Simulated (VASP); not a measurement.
A run of VASP 6.6.1 is set up as follows.

File INCAR:

```
PREC = Accurate ; ENCUT = 600
EDIFF = 1E-8 ; ISMEAR = 0
SIGMA = 0.01 ; LREAL = False
LASPH = True ; NELM = 120
ALGO = Normal ; ISIF = 3
LWAVE = False ; LCHARG = False
GGA = CA ; IBRION = 6
NFREE = 2 ; POTIM = 0.015
NSW = 1 ; GGA_COMPAT = False
```

The input KPOINTS:

```
regular mesh
0
Gamma
  5 5 5
```

The input POSCAR:

```
PbO
1.0
    3.9900000000      0.0000000000      0.0000000000
    0.0000000000      3.9900000000      0.0000000000
    0.0000000000      0.0000000000      5.0100000000
Pb O
2 2
Direct
    0.5000000000      0.0000000000      0.7600000000
    0.0000000000      0.5000000000      0.2400000000
    0.5000000000      0.5000000000      0.0000000000
    0.0000000000      0.0000000000      0.0000000000
```

Potentials or basis: VASP PAW LDA potentials, release 64 (Pb_d, O).

Run with:

```bash
$ cat potpaw_LDA.64/Pb_d/POTCAR potpaw_LDA.64/O/POTCAR > POTCAR
$ mpirun -np 1 vasp_std > vasp.out
```

Problem. Estimate the Voigt bulk modulus.

Solution. 35 GPa.

Problem. Predict the highest phonon frequency at Γ, LO-TO splitting left out.

Solution. 396 cm⁻¹.

Phonon frequencies in cm⁻¹ (negative: imaginary):
```
              q point                              frequencies
(0.000, 0.000, 0.000)  0 0 0 81 81 144 240 240 333 380 396 396
```

On the elastic constants: the cell is under a tension of 3.5 GPa (a pressure of −3.5 GPa), the mean of the first three numbers on OUTCAR's first "in kB" line. By convention, VASP's IBRION = 6 tables give the curvature of the energy in logarithmic strain, while the moduli and stability follow from the slopes of stress against strain. In a stressed cell the two differ by the pressure in the nine constants of the upper-left block (C11, C12, …, C33). So 3.5 GPa was taken from those nine, and the others, such as C44, are unchanged. That makes C11 73 GPa in place of 76, and the Voigt bulk modulus 35 GPa in place of 39.

Caveat: the cell is under stress, which shifts elastic constants.

Timing: the LDA elastic-constant run behind this (4 atoms in its input) took 17 min on one MPI rank of virtual AMD Turin. The host was shared with other jobs, which can slow a run.
